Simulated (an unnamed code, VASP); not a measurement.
**BeTe: VASP beside the unnamed code**

POSCAR

```
BeTe
1.0
    0.0000000000      2.9341305093      2.8286228760
    2.8286228760      0.0000000000      2.8286228760
    2.8286228760      2.9341305093      0.0000000000
Be Te
1 1
Direct
    0.0000000000      0.0000000000      0.0000000000
    0.2500000000      0.2500000000      0.2500000000
```

Contents of INCAR.step1:

```
PREC = Accurate
ENCUT = 520
EDIFF = 1E-5
ISMEAR = 0
SIGMA = 0.01
LREAL = F
LASPH = T
NELM = 100
ALGO = Normal
ISIF = 2
LWAVE = T
GGA = PE
NBANDS = 11
```

Contents of INCAR.step2:

```
PREC = Accurate
ENCUT = 520
EDIFF = 1E-6
ISMEAR = 0
SIGMA = 0.01
LREAL = F
LASPH = T
NELM = 100
ALGO = Normal
ISIF = 2
LWAVE = F
LCHARG = T
GGA = PE
LHFCALC = T
HFSCREEN = 0.2079
PRECFOCK = Normal
LELF = T
LVHAR = T
ISTART = 1
NBANDS = 11
```

Contents of KPOINTS:

```
Automatic mesh
0
Gamma
  6 6 6
```

Input for the unnamed code:

```yaml
crystal:
  lattice:
    - [0.0, 2.9341305093, 2.828622876]
    - [2.828622876, 0.0, 2.828622876]
    - [2.828622876, 2.9341305093, 0.0]
  atoms:
    - { symbol: Be, position: [0.0, 0.0, 0.0] }
    - { symbol: Te, position: [0.25, 0.25, 0.25] }
kpoints:
  mp_grid: { grid: [6, 6, 6] }
  band_path:
    path:
      - [0.0, 0.0, 0.0]
      - [-0.5, -0.5, 0.0]
      - [-0.375, -0.375, 0.25]
      - [-0.375, 0.0, 0.375]
      - [0.0, 0.0, 0.5]
      - [-0.5, -0.25, 0.25]
      - [0.0, 0.5, 0.5]
    npoints: 1
hamiltonian:
  xc: hse06
scf:
  occupations: { method: fixed }
  n_extra_bands: 4
output:
  forces: true
  stress: true
  eigenvalues: true
  write_density: true
  write_potential: true
  elf: true
  volumetric_format: npy
```

Change from the starting cell: uniaxial_y strain +3.7%.

Alike in both runs: task single point; functional HSE06; k mesh 6 × 6 × 6; no spin polarisation.

|  | VASP | unnamed code |
| --- | --- | --- |
| version | VASP 6.6.1 | unnamed code |
| potentials or method | VASP PAW PBE potentials, release 64 (Be, Te) | plane waves, PAW |
| plane-wave cutoff (eV) | 520 | 420 |
| occupations | gaussian, width 0.01 eV | fixed |
| valence electrons in the cell | 8 | 18 |

|  | VASP | unnamed code | unnamed code less VASP |
| --- | --- | --- | --- |
| gap on the k mesh at the Fermi level (eV) | 2.62 | 2.63 | +0.019 |
| pressure (GPa) | -2.9 | -2.8 | +0.12 |
| traceless stress, the component that is largest in VASP (GPa) | -1.62 | -1.63 | -0.004 |

VASP's potentials hold 8 valence electrons a cell and the unnamed code's 18, so a difference there can come from the potentials and not from the codes. The unnamed code's warnings: stress exchange threshold loose, stress scf threshold loose.

Spin-orbit coupling is off throughout.

Run times:

- unnamed code: 54 s of wall time on 4 threads of an Arm Neoverse V1, started by `dft run input.yaml --threads 4 --pin off --max-ram 4608MiB --backend cpu --events-out ev --progress --plain --runs-dir out`.

Each run was timed once on a shared host, so it is rough. A run may also have computed things that aren't shown. The unnamed code was a development build. These times show the scale of the cost.
